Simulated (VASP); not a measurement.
Wanted: the native input for a VASP 6.6.1 run.

```
Task                   : single point
Functional             : PBE
Dispersion             : D3(BJ)
Potentials or basis    : VASP PAW PBE potentials, release 64 (Al, N)
Cutoff                 : 520 eV
k mesh                 : 9 × 9 × 1
Occupations            : gaussian, width 0.05 eV
Spin                   : no spin polarisation
Dipole correction      : yes
Further INCAR settings : ALGO = Normal; EDIFF = 1e-06; NBANDS = 16; NELMDL = -8
```

The structure of AlN lies in POSCAR:

```
AlN
1.0
    3.1210849907      0.0000000000      0.0000000000
   -1.5605424954      2.7029388893      0.0000000000
    0.0000000000      0.0000000000     17.5000000000
Al N
2 2
Direct
    0.3333333333      0.6666666667      0.2571428571
    0.6666666667      0.3333333333      0.4571428571
    0.6666666667      0.3333333333      0.2571428571
    0.3333333333      0.6666666667      0.4571428571
```

The input as run:

INCAR

```
  ALGO = Normal
  DIPOL = 0.5 0.5 0.357
  EDIFF = 1E-6
  ENCUT = 520
  GGA = PE
  GGA_COMPAT = False
  IDIPOL = 3
  ISIF = 2
  ISMEAR = 0
  IVDW = 12
  LASPH = True
  LCHARG = False
  LDIPOL = True
  LREAL = False
  LWAVE = False
  NBANDS = 16
  NELM = 120
  NELMDL = -8
  PREC = Accurate
  SIGMA = 0.05
```

KPOINTS

```
k-points
0
Gamma
  9 9 1
```

Potentials or basis: VASP PAW PBE potentials, release 64 (Al, N).

Launch:

```console
$ cat potpaw_PBE.64/Al/POTCAR potpaw_PBE.64/N/POTCAR > POTCAR
$ mpirun -np 1 vasp_std > vasp.out
```

Results of the run:

```json
{
 "Largest force": "0.329 eV/Å",
 "Band gap on the k mesh": "2.68 eV (least direct gap 3.34 eV)",
 "Dispersion energy per atom": "-0.135 eV"
}
```

It took 42 s on 1 thread of Intel Xeon 8481C, with other jobs on the host, peak memory 0.27 GiB.
